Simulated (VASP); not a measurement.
# LiH20ClO10 in VASP: a series of runs

The runs below take LiH20ClO10 through single point, with PBE+D3(BJ).

Program: VASP 6.6.1. These are calculated values, not measurements. Logs are shortened: lines on timing, memory, paths and dates and some standing lists are left out, and cuts for length are marked.

## 1. The cell of the first run

The cell holds a disordered packing, 32 atoms: a = 7.007 Å, b = 7.007 Å, c = 7.007 Å, α = 90.00°, β = 90.00°, γ = 90.00°.

## 2. Single point, PBE+D3(BJ)

Input file INCAR:

```
SYSTEM = LiH20ClO10
ALGO = Normal
EDIFF = 1E-6
ENCUT = 650
GGA = PE
GGA_COMPAT = .FALSE.
ISIF = 2
ISMEAR = -1
IVDW = 12
LASPH = .TRUE.
LCHARG = .FALSE.
LREAL = Auto
LWAVE = .FALSE.
NBANDS = 67
NELM = 120
PREC = Accurate
SIGMA = 0.05
```

Input file KPOINTS:

```
k-points
0
G
  1 1 1
  0 0 0
```

Input file POSCAR:

```
LiH20ClO10
1.0
    7.0067960000      0.0000000000      0.0000000000
    0.0000000000      7.0067960000      0.0000000000
    0.0000000000      0.0000000000      7.0067960000
O H Li Cl
10 20 1 1
Direct
    0.1021151465      0.0181538038      0.3893220239
    0.9082182498      0.3558259724      0.4928929000
    0.1697780269      0.8930615363      0.7958701809
    0.6487701369      0.6521525673      0.7815555070
    0.7022610620      0.8111410693      0.4313098312
    0.2062140813      0.4556005341      0.7376409988
    0.3851118257      0.3546699519      0.0668636564
    0.5341528425      0.8511308164      1.0862454109
    0.7859512393      0.1873181408      0.9905954162
    0.2307759495      0.6284470106      0.2854799826
    0.2470886836      0.0383627552      0.3911773655
    0.0561312189      0.1379517828      0.4270282737
    0.7946570729      0.3058459244      0.5577870399
    1.0046103811      0.3858111468      0.5950508620
    0.2505852889      0.9706148145      0.7119231101
    0.2011475716      0.9360769173      0.9194644742
    0.6667241347      0.6856343470      0.6412345957
    0.5909405668      0.5266173013      0.7802853116
    0.6656394734      0.9417571169      0.4658905440
    0.6363536201      0.7710514192      0.3197181708
    0.2230691460      0.5981478553      0.7533400430
    0.3031485432      0.4175660316      0.6439319769
    0.4949480476      0.2825685235      0.0300565337
    0.2992665977      0.3651454959     -0.0392618823
    0.5737715212      0.9806907465      1.0662933529
    0.5612122859      0.7823975466      0.9601249986
    0.8914488163      0.1992922300      1.0797945309
    0.8435952752      0.0917252336      0.8960728984
    0.3033911648      0.7234119560      0.2151197209
    0.2738198743      0.5032970847      0.2463180033
    0.9949055174      0.7490013981      0.3906493068
    0.4871270692      0.1681795788      0.5607984020
```

Potentials or basis: VASP PAW PBE potentials, release 64 (O, H, Li_sv, Cl).

Run with:

```console
$ cat potpaw_PBE.64/O/POTCAR potpaw_PBE.64/H/POTCAR potpaw_PBE.64/Li_sv/POTCAR potpaw_PBE.64/Cl/POTCAR > POTCAR
$ mpirun -np 1 vasp_gam > vasp.out
```

OUTCAR:

```text
SYSTEM = LiH20ClO10
   EDIFF = 1E-6
   ENCUT = 650
   GGA = PE
   ISIF = 2
   ISMEAR = -1
   IVDW = 12
   LASPH = .TRUE.
   LREAL = Auto
   NELM = 120
   PREC = Accurate
 IVDW          = 12

 ion  position               nearest neighbor table
   1  0.102  0.018  0.389-  12 0.94  11 1.03  31 2.03
   2  0.908  0.356  0.493-  13 0.98  14 1.01
   3  0.170  0.893  0.796-  16 0.94  15 0.98
   4  0.649  0.652  0.782-  18 0.97  17 1.02
   5  0.702  0.811  0.431-  20 0.95  19 0.98  31 2.12
   6  0.206  0.456  0.738-  22 0.98  21 1.01
   7  0.385  0.355  0.067-  23 0.96  24 0.96
   8  0.534  0.851  0.086-  25 0.96  26 1.02
   9  0.786  0.187  0.991-  27 0.97  28 1.02
  10  0.231  0.628  0.285-  30 0.97  29 0.97  31 2.00
  11  0.247  0.038  0.391-   1 1.03
  12  0.056  0.138  0.427-   1 0.94
  13  0.795  0.306  0.558-   2 0.98
  14  0.005  0.386  0.595-   2 1.01
  15  0.251  0.971  0.712-   3 0.98
  16  0.201  0.936  0.919-   3 0.94
[... 12 lines left out ...]
  29  0.303  0.723  0.215-  10 0.97
  30  0.274  0.503  0.246-  10 0.97
  31  0.995  0.749  0.391-  10 2.00   1 2.03   5 2.12
  32  0.487  0.168  0.561-

  LATTYP: Found a simple cubic cell.
 ALAT       =     7.0067960000

  Lattice vectors:

 A1 = (   7.0067960000,   0.0000000000,   0.0000000000)
 A2 = (   0.0000000000,   7.0067960000,   0.0000000000)
 A3 = (   0.0000000000,   0.0000000000,   7.0067960000)

Analysis of symmetry for initial positions (statically):
=====================================================================
 Subroutine PRICEL returns:
 Original cell was already a primitive cell.

 Routine SETGRP: Setting up the symmetry group for a
 simple cubic supercell.

 Subroutine GETGRP returns: Found  1 space group operations
 (whereof  1 operations were pure point group operations)
 out of a pool of 48 trial point group operations.

The static configuration has the point symmetry C_1 .

Analysis of symmetry for dynamics (positions and initial velocities):
=====================================================================
 Subroutine PRICEL returns:
 Original cell was already a primitive cell.

 Routine SETGRP: Setting up the symmetry group for a
 simple cubic supercell.

 Subroutine GETGRP returns: Found  1 space group operations
 (whereof  1 operations were pure point group operations)
 out of a pool of 48 trial point group operations.

The dynamic configuration has the point symmetry C_1 .

 Subroutine INISYM returns: Found  1 space group operations
 (whereof  1 operations are pure point group operations),
 and found     1 'primitive' translations

----------------------------------------------------------------------------------------

                                     Primitive cell

  volume of cell :     344.0000

  direct lattice vectors                    reciprocal lattice vectors
     7.006796000  0.000000000  0.000000000     0.142718584  0.000000000  0.000000000
     0.000000000  7.006796000  0.000000000     0.000000000  0.142718584  0.000000000
     0.000000000  0.000000000  7.006796000     0.000000000  0.000000000  0.142718584

  length of vectors
     7.006796000  7.006796000  7.006796000     0.142718584  0.142718584  0.142718584

  position of ions in fractional coordinates (direct lattice)
     0.102115146  0.018153804  0.389322024
     0.908218250  0.355825972  0.492892900
     0.169778027  0.893061536  0.795870181
     0.648770137  0.652152567  0.781555507
     0.702261062  0.811141069  0.431309831
     0.206214081  0.455600534  0.737640999
[... 24 lines left out ...]
     0.994905517  0.749001398  0.390649307
     0.487127069  0.168179579  0.560798402

  ion indices of the primitive-cell ions
   primitive index   ion index
                 1           1
                 2           2
                 3           3
                 4           4
                 5           5
                 6           6
[... 24 lines left out ...]
                31          31
                32          32

----------------------------------------------------------------------------------------

 KPOINTS: k-points

Automatic generation of k-mesh.
 Grid dimensions read from file:
 generate k-points for:    1    1    1

 Generating k-lattice:

  Cartesian coordinates                     Fractional coordinates (reciprocal lattice)
     0.142718584  0.000000000  0.000000000     1.000000000  0.000000000  0.000000000
     0.000000000  0.142718584  0.000000000     0.000000000  1.000000000  0.000000000
     0.000000000  0.000000000  0.142718584     0.000000000  0.000000000  1.000000000

  Length of vectors
     0.142718584  0.142718584  0.142718584

  Shift w.r.t. Gamma in fractional coordinates (k-lattice)
     0.000000000  0.000000000  0.000000000

 Subroutine IBZKPT returns following result:
 ===========================================

 Found      1 irreducible k-points:

 Following reciprocal coordinates:
            Coordinates               Weight
  0.000000  0.000000  0.000000      1.000000
   k-points           NKPTS =      1   k-points in BZ     NKDIM =      1   number of bands    NBANDS=     67
   number of dos      NEDOS =    301   number of ions     NIONS =     32
   total plane-waves  NPLWV = 216000
   dimension x,y,z NGX =    60 NGY =   60 NGZ =   60
   dimension x,y,z NGXF=   120 NGYF=  120 NGZF=  120
   ions per type =              10  20   1   1
   NGX,Y,Z   is equivalent  to a cutoff of  14.24, 14.24, 14.24 a.u.
   NGXF,Y,Z  is equivalent  to a cutoff of  28.47, 28.47, 28.47 a.u.
 SYSTEM =  LiH20ClO10
   PREC   = accura    normal or accurate (medium, high low for compatibility)
   ISTART =      0    job   : 0-new  1-cont  2-samecut
   ICHARG =      2    charge: 1-file 2-atom 10-const
   ISPIN  =      1    spin polarized calculation?
   LNONCOLLINEAR =      F non collinear calculations
   LSORBIT =      F    spin-orbit coupling
   LASPH  =      T    aspherical Exc in radial PAW
   ENCUT  =  650.0 eV  47.77 Ry    6.91 a.u.  14.57 14.57 14.57*2*pi/ulx,y,z
   NELM   =    120;   NELMIN=  2; NELMDL= -5     # of ELM steps
   EDIFF  = 0.1E-05   stopping-criterion for ELM
   LREAL  =      T    real-space projection
   EDIFFG = 0.1E-04   stopping-criterion for IOM
   NSW    =      0    number of steps for IOM
   IBRION =     -1    ionic relax: 0-MD 1-quasi-New 2-CG
   NFREE  =      0    steps in history (QN), initial steepest desc. (CG)
   ISIF   =      2    stress and relaxation
   ISYM   =      2    0-nonsym 1-usesym 2-fastsym
   POTIM  = 0.5000    time-step for ionic-motion
   TEBEG  =    0.0;   TEEND  =   0.0 temperature during run
   PSTRESS=    0.0 pullay stress
   NELECT =      90.0000    total number of electrons
   NUPDOWN=      -1.0000    fix difference up-down
   EMIN   =  10.00;   EMAX   =-10.00  energy-range for DOS
   EFERMI =   0.00;   METHOD = LEGACY
   ISMEAR =    -1;   SIGMA  =   0.05  broadening in eV -4-tet -1-fermi 0-gaus
   EFERMI_NEDOS =   21; number of points for ismear=-14 and -15
   IALGO  =     38    algorithm
   IMIX   =      4    mixing-type and parameters
     AMIX     =   0.40;   BMIX     =  1.00
     AMIX_MAG =   1.60;   BMIX_MAG =  1.00
  volume/ion in A,a.u.               =      10.75        72.54
  Fermi-wavevector in a.u.,A,eV,Ry     =   1.047055  1.978647 14.916398  1.096324
  Thomas-Fermi vector in A             =   2.181919
   LORBIT       =      0    0 simple, 1 ext, 2 COOP (PROOUT), +10 PAW based schemes
   GGA     = PE    functional components
   LHFCALC =     F    Hartree Fock is set to
   AEXX    =    0.0000 exact exchange contribution
   IVDW    =    12    specifies the selected vdW correction
   LEPSILON=     F    determine dielectric tensor
   LRPA    =     F    only Hartree local field effects (RPA)
 non-spin polarized calculation
  energy-cutoff  :      650.00
  volume of cell :      344.00
 maximum number of plane-waves:      6519
 NGX is ok and might be reduce to    60

 number of electron      90.0000000 magnetization

 Free energy of the ion-electron system (eV)
  ---------------------------------------------------
  ext. energy  EPLUGINS =         0.00000000
  ---------------------------------------------------
  free energy    TOTEN  =      -153.32369919 eV

  energy without entropy =     -153.32369919  energy(sigma->0) =     -153.32369919

 E-fermi :  -1.7672     XC(G=0):  -6.9125

 val. band max:       -3.1246769772   @ k =   0.0000   0.0000   0.0000
 cond. band min:       1.2366089706   @ k =   0.0000   0.0000   0.0000
 fundamental gap:      4.3612859478
 Fermi energy:        -1.7671963845

 k-point     1 :       0.0000    0.0000    0.0000
  band No.  band energies     occupation
      1     -46.4589      2.00000
      2     -22.3707      2.00000
      3     -22.2540      2.00000
      4     -22.0689      2.00000
      5     -22.0549      2.00000
      6     -21.9716      2.00000
[... 49 lines left out ...]
     56       6.0941      0.00000
     57       6.3265      0.00000
 [bands above 57 left out]

------------------------ aborting loop because EDIFF is reached ----------------------------------------

 Edisp (eV)   -1.30223

 E8    (eV) :    -0.3013

  FORCE on cell =-STRESS in cart. coord.  units (eV):
  Direction    XX          YY          ZZ          XY          YZ          ZX
  --------------------------------------------------------------------------------------
  -------------------------------------------------------------------------------------
  Total      -3.06513    -0.96639     1.20336    -0.98051     0.01672     2.35008
  in kB     -14.27582    -4.50093     5.60464    -4.56670     0.07786    10.94550
  external pressure =       -4.39 kB  Pullay stress =        0.00 kB

 VOLUME and BASIS-vectors are now :
 -----------------------------------------------------------------------------
  energy-cutoff  :      650.00
  volume of cell :      344.00
      direct lattice vectors                 reciprocal lattice vectors
     7.006796000  0.000000000  0.000000000     0.142718584  0.000000000  0.000000000
     0.000000000  7.006796000  0.000000000     0.000000000  0.142718584  0.000000000
     0.000000000  0.000000000  7.006796000     0.000000000  0.000000000  0.142718584

 POSITION                                       TOTAL-FORCE (eV/Angst)
 -----------------------------------------------------------------------------------
      0.71550      0.12720      2.72790         2.604373     -2.360400     -1.061274
      6.36370      2.49320      3.45360         0.748166      0.157427      0.360404
      1.18960      6.25750      5.57650        -0.533354     -0.616721     -1.398533
      4.54580      4.56950      5.47620         0.119378      0.155433     -0.956139
      4.92060      5.68350      3.02210         2.000930     -0.554551      1.619092
      1.44490      3.19230      5.16850        -0.106200      1.458546     -0.000348
[... 24 lines left out ...]
      6.97110      5.24810      2.73720         0.024797      0.196698      0.047164
      3.41320      1.17840      3.92940         0.100760     -0.010099      0.080049
 -----------------------------------------------------------------------------------
    total drift:                               -0.004479     -0.013176     -0.000556

  FREE ENERGIE OF THE ION-ELECTRON SYSTEM (eV)
  ---------------------------------------------------
  free  energy   TOTEN  =      -154.6259294536 eV

  energy  without entropy=     -154.6259294536  energy(sigma->0) =     -154.62592945
```

Wall time 66 s (1 thread of Intel Xeon (Emerald Rapids), shared host); peak memory 0.46 GiB.

What came out:

- Free energy: -154.6259 eV
- Pressure: -0.4 GPa
- Largest force: 3.672 eV/Å
- Band gap on the k mesh: 4.36 eV
- Dispersion energy per atom: -0.041 eV

Forces in eV/Å, atoms in the order of the input:
```
O    2.604 -2.360 -1.061
O    0.748  0.157  0.360
O   -0.533 -0.617 -1.399
O    0.119  0.155 -0.956
O    2.001 -0.555  1.619
O   -0.106  1.459  0.000
O   -0.232  0.228  1.521
O   -0.628 -1.285 -0.626
O    0.836 -1.587 -1.443
O   -1.164  0.961  0.906
H   -1.492 -0.148  0.092
H   -1.391  2.264  0.684
H   -0.096  0.065 -0.119
H   -0.547  0.046 -0.241
H    0.116  0.059 -0.074
H    0.535  0.346  1.542
H   -0.215  0.104  0.935
H    0.014 -0.284  0.156
H   -0.511  0.266 -0.151
H   -1.003  0.122 -1.532
H   -0.363 -0.955 -0.089
H    0.212 -0.310 -0.017
H    0.777 -0.367 -0.286
H   -0.416  0.094 -1.216
H    0.439  0.753 -0.045
H    0.047  0.327  0.701
H   -0.050  0.225  0.424
H   -0.925  1.261  1.040
H    0.552 -0.078 -0.304
H    0.549 -0.534 -0.547
Li   0.025  0.197  0.047
Cl   0.101 -0.010  0.080
```

Stress tensor (GPa, compression positive):
```
-1.43 -0.46  1.09
-0.46 -0.45  0.01
 1.09  0.01  0.56
```

Levels at points of the mesh, in eV from the valence-band top:
```csv
k point,band 41,band 42,band 43,band 44,band 45,band 46,band 47,band 48,band 49,band 50
"(0.00, 0.00, 0.00)",-0.51,-0.44,-0.27,-0.18,0.00,4.36,7.13,7.47,7.68,7.90
```

Caveat: the k points lie up to 0.90 Å⁻¹ apart; the atoms stand as in a frame of molecular dynamics.

[end of part 1 of 2]
